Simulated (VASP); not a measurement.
Wanted: the native input for a VASP 6.6.1 run.

```yaml
Task: relaxation of the atoms
Functional: PBE
Dispersion: D3(BJ)
Potentials_or_basis: VASP PAW PBE potentials, release 64 (S, Mo_sv)
Cutoff: 520 eV
k_mesh: 12 × 12 × 1
Occupations: gaussian, width 0.02 eV
Spin: no spin polarisation
Dipole_correction: yes
Further_INCAR_settings: ALGO = Normal; EDIFF = 1e-06; IBRION = 2; EDIFFG = -0.004; NSW = 100
```

The structure of MoS2 lies in POSCAR:

```
MoS2
1.0
    3.1600000000      0.0000000000      0.0000000000
   -1.5800000000      2.7366402760      0.0000000000
    0.0000000000      0.0000000000     33.4240000000
S Mo
6 3
Direct
    0.6666666667      0.3333333333      0.2692675921
    0.6666666667      0.3333333333      0.3629128770
    0.3333333333      0.6666666667      0.4531773576
    0.3333333333      0.6666666667      0.5468226424
    0.6666666667      0.3333333333      0.6370871230
    0.6666666667      0.3333333333      0.7307324079
    0.3333333333      0.6666666667      0.3160902346
    0.6666666667      0.3333333333      0.5000000000
    0.3333333333      0.6666666667      0.6839097654
```

One way to write it, as run:

INCAR

```
SYSTEM = MoS2
ALGO = Normal
DIPOL = 0.5 0.5 0.500
EDIFF = 1E-6
EDIFFG = -0.004
ENCUT = 520
GGA = PE
IBRION = 2
IDIPOL = 3
ISIF = 2
ISMEAR = 0
IVDW = 12
KPAR = 4
LASPH = .TRUE.
LCHARG = .FALSE.
LDIPOL = .TRUE.
LREAL = .FALSE.
LWAVE = .FALSE.
NELM = 80
NSW = 100
PREC = Accurate
SIGMA = 0.02
```

KPOINTS

```
k-points
0
G
  12 12 1
  0 0 0
```

Potentials or basis: VASP PAW PBE potentials, release 64 (S, Mo_sv).

Launch:

```sh
$ cat potpaw_PBE.64/S/POTCAR potpaw_PBE.64/Mo_sv/POTCAR > POTCAR
$ mpirun -np 4 vasp_std > vasp.out
```

Results of the run:

```yaml
Energy_gained_by_relaxing: 0.5 meV/atom
Ionic_steps: 17
Band_gap_on_the_k_mesh: 1.01 eV (least direct gap 1.69 eV)
Dispersion_energy_per_atom: -0.394 eV
```

Run time: 29 min on 4 MPI ranks on AMD EPYC 7R43 64-Core Processor (Zen 3), with other jobs on the host, peak memory 0.47 GiB a rank.
